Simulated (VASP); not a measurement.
# KMn2NbF6 (Fm-3m) in VASP: single point with r2SCAN

Aim: the single point of KMn2NbF6 with r2SCAN.

Everything below comes from runs of VASP 6.6.1. Logs are shortened: lines on timing, memory, paths and dates and some standing lists are left out, and cuts for length are marked.

## (1) The cell of the first run

It takes space group Fm-3m (No. 225, cubic). Conventional cell: a = 7.830 Å, b = 7.830 Å, c = 7.830 Å, α = 90.00°, β = 90.00°, γ = 90.00°. Within 3.7 Å of Mn (site symmetry -43m) lie 12 F at 2.78 Å and 4 K at 3.39 Å and 4 Nb at 3.39 Å. K (site symmetry m-3m) has 6 F at 2.19 Å within 2.9 Å. Within 2.3 Å of F (site symmetry 4mm) lie 1 Nb at 1.72 Å and 1 K at 2.19 Å. Nb (site symmetry m-3m) has 6 F at 1.72 Å within 2.3 Å.

## (2) Single point, r2SCAN

Input file POSCAR:

```
KMn2NbF6
1.0
    0.0000000000      3.9147770000      3.9147770000
    3.9147770000      0.0000000000      3.9147770000
    3.9147770000      3.9147770000      0.0000000000
Mn K F Nb
2 1 6 1
Direct
    0.2500000000      0.2500000000      0.2500000000
    0.7500000000      0.7500000000      0.7500000000
    0.5000000000      0.5000000000      0.5000000000
    0.7800000000      0.2200000000      0.2200000000
    0.2200000000      0.7800000000      0.2200000000
    0.2200000000      0.7800000000      0.7800000000
    0.7800000000      0.2200000000      0.7800000000
    0.2200000000      0.2200000000      0.7800000000
    0.7800000000      0.7800000000      0.2200000000
    0.0000000000      0.0000000000      0.0000000000
```

Input file INCAR.step1:

```
  PREC = Accurate
  ENCUT = 520
  ISMEAR = -1
  SIGMA = 0.1
  LREAL = F
  LASPH = T
  NELM = 80
  NBANDS = 56
  GGA = PE
  ALGO = Normal
  EDIFF = 1E-4
  LWAVE = T
  LCHARG = F
```

Input file INCAR.step2:

```
  PREC = Accurate
  ENCUT = 520
  EDIFF = 1E-6
  ISMEAR = -1
  SIGMA = 0.1
  LREAL = F
  LASPH = T
  NELM = 80
  ALGO = Normal
  ISIF = 2
  LWAVE = F
  LCHARG = F
  METAGGA = R2SCAN
  LMIXTAU = T
  NBANDS = 56
  ISTART = 1
```

Input file KPOINTS:

```
regular mesh
0
Gamma
  8 8 8
```

Potentials or basis: VASP PAW PBE potentials, release 64 (Mn_pv, K_sv, F, Nb_sv).

The run is started by

```console
> cat potpaw_PBE.64/Mn_pv/POTCAR potpaw_PBE.64/K_sv/POTCAR potpaw_PBE.64/F/POTCAR potpaw_PBE.64/Nb_sv/POTCAR > POTCAR
> cp INCAR.step1 INCAR
> mpirun -np 1 vasp_std > vasp.out
> cp INCAR.step2 INCAR
> mpirun -np 1 vasp_std > vasp.out
```

OUTCAR:

```text
PREC = Accurate
   ENCUT = 520
   EDIFF = 1E-6
   ISMEAR = -1
   LREAL = F
   LASPH = T
   NELM = 80
   ISIF = 2
   METAGGA = R2SCAN
   ISTART = 1

 ion  position               nearest neighbor table
   1  0.250  0.250  0.250-   3 3.39   3 3.39   3 3.39   3 3.39
   2  0.750  0.750  0.750-   3 3.39   3 3.39   3 3.39   3 3.39
   3  0.500  0.500  0.500-   4 2.19   5 2.19   6 2.19   7 2.19   8 2.19   9 2.19   1 3.39   1 3.39
                             1 3.39   2 3.39   1 3.39   2 3.39   2 3.39   2 3.39
   4  0.780  0.220  0.220-  10 1.72   3 2.19
   5  0.220  0.780  0.220-  10 1.72   3 2.19
   6  0.220  0.780  0.780-  10 1.72   3 2.19
   7  0.780  0.220  0.780-  10 1.72   3 2.19
   8  0.220  0.220  0.780-  10 1.72   3 2.19
   9  0.780  0.780  0.220-  10 1.72   3 2.19
  10  0.000  0.000  0.000-   4 1.72   5 1.72   6 1.72   7 1.72   8 1.72   9 1.72

  LATTYP: Found a face centered cubic cell.
 ALAT       =     7.8295540000

  Lattice vectors:

 A1 = (   0.0000000000,   3.9147770000,   3.9147770000)
 A2 = (   3.9147770000,   0.0000000000,   3.9147770000)
 A3 = (   3.9147770000,   3.9147770000,   0.0000000000)

Analysis of symmetry for initial positions (statically):
=====================================================================
 Subroutine PRICEL returns:
 Original cell was already a primitive cell.

 Routine SETGRP: Setting up the symmetry group for a
 face centered cubic supercell.

 Subroutine GETGRP returns: Found 48 space group operations
 (whereof 48 operations were pure point group operations)
 out of a pool of 48 trial point group operations.

The static configuration has the point symmetry O_h .

Analysis of symmetry for dynamics (positions and initial velocities):
=====================================================================
 Subroutine PRICEL returns:
 Original cell was already a primitive cell.

 Routine SETGRP: Setting up the symmetry group for a
 face centered cubic supercell.

 Subroutine GETGRP returns: Found 48 space group operations
 (whereof 48 operations were pure point group operations)
 out of a pool of 48 trial point group operations.

The dynamic configuration has the point symmetry O_h .

 Subroutine INISYM returns: Found 48 space group operations
 (whereof 48 operations are pure point group operations),
 and found     1 'primitive' translations

----------------------------------------------------------------------------------------

                                     Primitive cell

  volume of cell :     119.9917

  direct lattice vectors                    reciprocal lattice vectors
     0.000000000  3.914777000  3.914777000    -0.127721196  0.127721196  0.127721196
     3.914777000  0.000000000  3.914777000     0.127721196 -0.127721196  0.127721196
     3.914777000  3.914777000  0.000000000     0.127721196  0.127721196 -0.127721196

  length of vectors
     5.536330727  5.536330727  5.536330727     0.221219600  0.221219600  0.221219600

  position of ions in fractional coordinates (direct lattice)
     0.250000000  0.250000000  0.250000000
     0.750000000  0.750000000  0.750000000
     0.500000000  0.500000000  0.500000000
     0.780000000  0.220000000  0.220000000
     0.220000000  0.780000000  0.220000000
     0.220000000  0.780000000  0.780000000
     0.780000000  0.220000000  0.780000000
     0.220000000  0.220000000  0.780000000
     0.780000000  0.780000000  0.220000000
     0.000000000  0.000000000  0.000000000

  ion indices of the primitive-cell ions
   primitive index   ion index
                 1           1
                 2           2
                 3           3
                 4           4
                 5           5
                 6           6
                 7           7
                 8           8
                 9           9
                10          10

----------------------------------------------------------------------------------------

 KPOINTS: regular mesh

Automatic generation of k-mesh.
 Grid dimensions read from file:
 generate k-points for:    8    8    8

 Generating k-lattice:

  Cartesian coordinates                     Fractional coordinates (reciprocal lattice)
    -0.015965149  0.015965149  0.015965149     0.125000000  0.000000000  0.000000000
     0.015965149 -0.015965149  0.015965149     0.000000000  0.125000000  0.000000000
     0.015965149  0.015965149 -0.015965149     0.000000000  0.000000000  0.125000000

  Length of vectors
     0.027652450  0.027652450  0.027652450

  Shift w.r.t. Gamma in fractional coordinates (k-lattice)
     0.000000000  0.000000000  0.000000000

 Subroutine IBZKPT returns following result:
 ===========================================

 Found     29 irreducible k-points:

 Following reciprocal coordinates:
            Coordinates               Weight
  0.000000  0.000000  0.000000      1.000000
  0.125000  0.000000  0.000000      8.000000
  0.250000  0.000000  0.000000      8.000000
  0.375000  0.000000  0.000000      8.000000
  0.500000  0.000000  0.000000      4.000000
  0.125000  0.125000  0.000000      6.000000
[... 16 lines left out ...]
  0.500000  0.250000  0.125000     48.000000
 -0.375000  0.250000  0.125000     24.000000
 [... further k-points ...]
   k-points           NKPTS =     29   k-points in BZ     NKDIM =     29   number of bands    NBANDS=     56
   number of dos      NEDOS =    301   number of ions     NIONS =     10
   total plane-waves  NPLWV =  74088
   dimension x,y,z NGX =    42 NGY =   42 NGZ =   42
   dimension x,y,z NGXF=    84 NGYF=   84 NGZF=   84
   ions per type =               2   1   6   1
   NGX,Y,Z   is equivalent  to a cutoff of  12.61, 12.61, 12.61 a.u.
   NGXF,Y,Z  is equivalent  to a cutoff of  25.22, 25.22, 25.22 a.u.
 SYSTEM =  unknown system
   PREC   = accura    normal or accurate (medium, high low for compatibility)
   ISTART =      1    job   : 0-new  1-cont  2-samecut
   ICHARG =      0    charge: 1-file 2-atom 10-const
   ISPIN  =      1    spin polarized calculation?
   LNONCOLLINEAR =      F non collinear calculations
   LSORBIT =      F    spin-orbit coupling
   LASPH  =      T    aspherical Exc in radial PAW
   ENCUT  =  520.0 eV  38.22 Ry    6.18 a.u.  10.29 10.29 10.29*2*pi/ulx,y,z
   NELM   =     80;   NELMIN=  2; NELMDL=  0     # of ELM steps
   EDIFF  = 0.1E-05   stopping-criterion for ELM
   LREAL  =      F    real-space projection
   EDIFFG = 0.1E-04   stopping-criterion for IOM
   NSW    =      0    number of steps for IOM
   IBRION =     -1    ionic relax: 0-MD 1-quasi-New 2-CG
   NFREE  =      0    steps in history (QN), initial steepest desc. (CG)
   ISIF   =      2    stress and relaxation
   ISYM   =      2    0-nonsym 1-usesym 2-fastsym
   POTIM  = 0.5000    time-step for ionic-motion
   TEBEG  =    0.0;   TEEND  =   0.0 temperature during run
   PSTRESS=    0.0 pullay stress
   NELECT =      90.0000    total number of electrons
   NUPDOWN=      -1.0000    fix difference up-down
   EMIN   =  10.00;   EMAX   =-10.00  energy-range for DOS
   EFERMI =   0.00;   METHOD = LEGACY
   ISMEAR =    -1;   SIGMA  =   0.10  broadening in eV -4-tet -1-fermi 0-gaus
   EFERMI_NEDOS =   21; number of points for ismear=-14 and -15
   IALGO  =     38    algorithm
   IMIX   =      4    mixing-type and parameters
     AMIX     =   0.40;   BMIX     =  1.00
     AMIX_MAG =   1.60;   BMIX_MAG =  1.00
  volume/ion in A,a.u.               =      12.00        80.97
  Fermi-wavevector in a.u.,A,eV,Ry     =   1.487437  2.810849 30.102474  2.212469
  Thomas-Fermi vector in A             =   2.600598
   LORBIT       =      0    0 simple, 1 ext, 2 COOP (PROOUT), +10 PAW based schemes
   METAGGA = R2SCAN    functional components
   LHFCALC =     F    Hartree Fock is set to
   AEXX    =    0.0000 exact exchange contribution
   IVDW    =     0    specifies the selected vdW correction
   LEPSILON=     F    determine dielectric tensor
   LRPA    =     F    only Hartree local field effects (RPA)
 non-spin polarized calculation
  energy-cutoff  :      520.00
  volume of cell :      119.99
 maximum number of plane-waves:      3250
 NGX is ok and might be reduce to    42
   NGX = 21   NGY = 21   NGZ = 21

 number of electron      89.9999933 magnetization

 Free energy of the ion-electron system (eV)
  ---------------------------------------------------
  ext. energy  EPLUGINS =         0.00000000
  ---------------------------------------------------
  free energy    TOTEN  =       -80.91096071 eV

  energy without entropy =      -80.15626744  energy(sigma->0) =      -80.53361408

 E-fermi :   6.9308     XC(G=0): -11.4738

 val. band max:        6.9248178072   @ k =   0.3750   0.3750   0.0000
 cond. band min:       6.9312776874   @ k =   0.3750   0.1250   0.0000
 fundamental gap:      0.0064598802
 Fermi energy:         6.9308036482

 k-point     1 :       0.0000    0.0000    0.0000
  band No.  band energies     occupation
      1     -53.5504      2.00000
      2     -42.0196      2.00000
      3     -42.0195      2.00000
      4     -42.0193      2.00000
      5     -42.0177      2.00000
      6     -42.0176      2.00000
[... 48 lines left out ...]
     55      11.7281      0.00000
     56      11.7282      0.00000

 k-point     2 :       0.1250    0.0000    0.0000
  band No.  band energies     occupation
      1     -53.5504      2.00000
      2     -42.0195      2.00000
      3     -42.0195      2.00000
      4     -42.0192      2.00000
      5     -42.0178      2.00000
      6     -42.0177      2.00000
[... 48 lines left out ...]
     55      11.7271      0.00000
     56      11.7272      0.00000

 k-point     3 :       0.2500    0.0000    0.0000
  band No.  band energies     occupation
      1     -53.5504      2.00000
      2     -42.0194      2.00000
      3     -42.0193      2.00000
      4     -42.0190      2.00000
      5     -42.0180      2.00000
      6     -42.0179      2.00000
[... 1172 lines left out ...]
 k-point    23 :       0.5000    0.2500    0.1250
  band No.  band energies     occupation
      1     -53.5504      2.00000
      2     -42.0197      2.00000
      3     -42.0190      2.00000
      4     -42.0190      2.00000
      5     -42.0183      2.00000
      6     -42.0179      2.00000
[... 48 lines left out ...]
     55      11.2774      0.00000
     56      11.8344      0.00000

 k-point    24 :      -0.3750    0.2500    0.1250
  band No.  band energies     occupation
      1     -53.5504      2.00000
      2     -42.0196      2.00000
      3     -42.0194      2.00000
      4     -42.0187      2.00000
      5     -42.0186      2.00000
      6     -42.0178      2.00000
[... 48 lines left out ...]
     55      10.9220      0.00000
     56      12.0344      0.00000

 [... further k-points ...]

------------------------ aborting loop because EDIFF is reached ----------------------------------------

  FORCE on cell =-STRESS in cart. coord.  units (eV):
  Direction    XX          YY          ZZ          XY          YZ          ZX
  --------------------------------------------------------------------------------------
  -------------------------------------------------------------------------------------
  Total       49.5985230     49.5985230     49.5985230      0.0000000     -0.0000000     -0.0000000
  in kB      662.2595755    662.2595755    662.2595755      0.0000000     -0.0000000     -0.0000000
  external PRESSURE =     662.2595755 kB  Pullay stress =       0.0000000 kB

 VOLUME and BASIS-vectors are now :
 -----------------------------------------------------------------------------
  energy-cutoff  :      520.00
  volume of cell :      119.99
      direct lattice vectors                 reciprocal lattice vectors
     0.000000000  3.914777000  3.914777000    -0.127721196  0.127721196  0.127721196
     3.914777000  0.000000000  3.914777000     0.127721196 -0.127721196  0.127721196
     3.914777000  3.914777000  0.000000000     0.127721196  0.127721196 -0.127721196

 POSITION                                       TOTAL-FORCE (eV/Angst)
 -----------------------------------------------------------------------------------
      1.95739      1.95739      1.95739         0.000000     -0.000000     -0.000000
      5.87217      5.87217      5.87217        -0.000000     -0.000000     -0.000000
      3.91478      3.91478      3.91478        -0.000000     -0.000000     -0.000000
      1.72250      3.91478      3.91478         8.109339     -0.000000     -0.000000
      3.91478      1.72250      3.91478        -0.000000      8.109339     -0.000000
      6.10705      3.91478      3.91478        -8.109339     -0.000000     -0.000000
      3.91478      6.10705      3.91478        -0.000000     -8.109339     -0.000000
      3.91478      3.91478      1.72250        -0.000000     -0.000000      8.109339
      3.91478      3.91478      6.10705        -0.000000     -0.000000     -8.109339
      0.00000      0.00000      0.00000        -0.000000     -0.000000     -0.000000
 -----------------------------------------------------------------------------------
    total drift:                                0.000000      0.000000      0.000000

  FREE ENERGIE OF THE ION-ELECTRON SYSTEM (eV)
  ---------------------------------------------------
  free  energy   TOTEN  =       -80.9109607107 eV

  energy  without entropy=      -80.1562674405  energy(sigma->0) =      -80.53361408
```

It took 14 min on 1 thread of AMD EPYC 7R13 (Zen 3), shared host; peak memory 0.37 GiB.

Results:

* Free energy: -80.9110 eV
* Pressure: 66.2 GPa
* Largest force: 8.109 eV/Å
* Band gap on the k mesh: zero (bands 45 and 46 overlap by 0.36 eV)

Forces on the atoms (eV/Å):
```
Mn   0.000  0.000  0.000
Mn   0.000  0.000  0.000
K    0.000  0.000  0.000
F    8.109  0.000  0.000
F    0.000  8.109  0.000
F   -8.109  0.000  0.000
F    0.000 -8.109  0.000
F    0.000  0.000  8.109
F    0.000  0.000 -8.109
Nb   0.000  0.000  0.000
```

Levels at points of the mesh, in eV from the Fermi level:
```
           k point  band 42  band 43  band 44  band 45  band 46  band 47
(0.00, 0.00, 0.00)    -0.29    -0.29    -0.29    -0.18    -0.18    -0.15
(0.50, 0.00, 0.00)    -0.51    -0.37    -0.18     0.06     0.06     0.09
(0.50, 0.50, 0.00)    -0.15    -0.12     0.03     0.18     0.18     0.22
```

Caveat: the cell stands under pressure; the PAW data sets were made with another functional, which shifts forces and pressure a little; the run has no spin polarisation; semilocal functionals often make such compounds metallic where correlation or magnetic order opens a gap, which also shifts bond lengths. With open d or f shells a metallic result of r2SCAN can be an artefact of self-interaction; +U or a hybrid may open a gap.
